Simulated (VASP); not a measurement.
Wanted: the native input for a VASP 6.6.1 run.

```
Task                   : single point
Functional             : PBE
Potentials or basis    : VASP PAW PBE potentials, release 64 (Ge_d, Cl)
Cutoff                 : 520 eV
k mesh                 : 8 × 8 × 8
Occupations            : gaussian, width 0.1 eV
Spin                   : no spin polarisation
Dipole correction      : no
Further INCAR settings : ALGO = Normal; EDIFF = 1e-06; NBANDS = 34
```

The structure of GeCl5 lies in POSCAR:

```
GeCl5
1.0
    0.0000000000      4.0561476930      4.0561476930
    4.0561476930      0.0000000000      4.0561476930
    4.0561476930      4.0561476930      0.0000000000
Ge Cl
1 5
Direct
    0.0000000000      0.0000000000      0.0000000000
    0.2500000000      0.2500000000      0.2500000000
    0.6249520413      0.6249520413      0.6249520413
    0.1251438761      0.6249520413      0.6249520413
    0.6249520413      0.6249520413      0.1251438761
    0.6249520413      0.1251438761      0.6249520413
```

The cell was generated, and may not be a known phase.

One way to write it, as run:

INCAR

```
SYSTEM = GeCl5
PREC = Accurate ; ENCUT = 520
EDIFF = 1E-6 ; ISMEAR = 0
SIGMA = 0.1 ; LREAL = .False.
LASPH = .True. ; NELM = 60
ALGO = Normal ; ISIF = 2
LWAVE = .False. ; LCHARG = .False.
GGA = PE ; NBANDS = 34
```

KPOINTS

```
regular mesh
0
Gamma
  8 8 8
  0 0 0
```

Potentials or basis: VASP PAW PBE potentials, release 64 (Ge_d, Cl).

The run is started by

```sh
$ cat potpaw_PBE.64/Ge_d/POTCAR potpaw_PBE.64/Cl/POTCAR > POTCAR
$ mpirun -np 1 vasp_std > vasp.out
```

It gave:

```json
{"Pressure": "-0.1 GPa", "Largest force": "0.014 eV/Å", "Band gap on the k mesh": "zero (an odd number of electrons rules out a gap without spin polarisation)"}
```

Caveat: an odd number of electrons without spin polarisation forces a metal; a magnetic or distorted state may lie lower.

Run time: 2.2 min on 1 thread of AMD EPYC 9R45 96-Core Processor (Zen 5), on a shared host, peak memory 0.34 GiB.
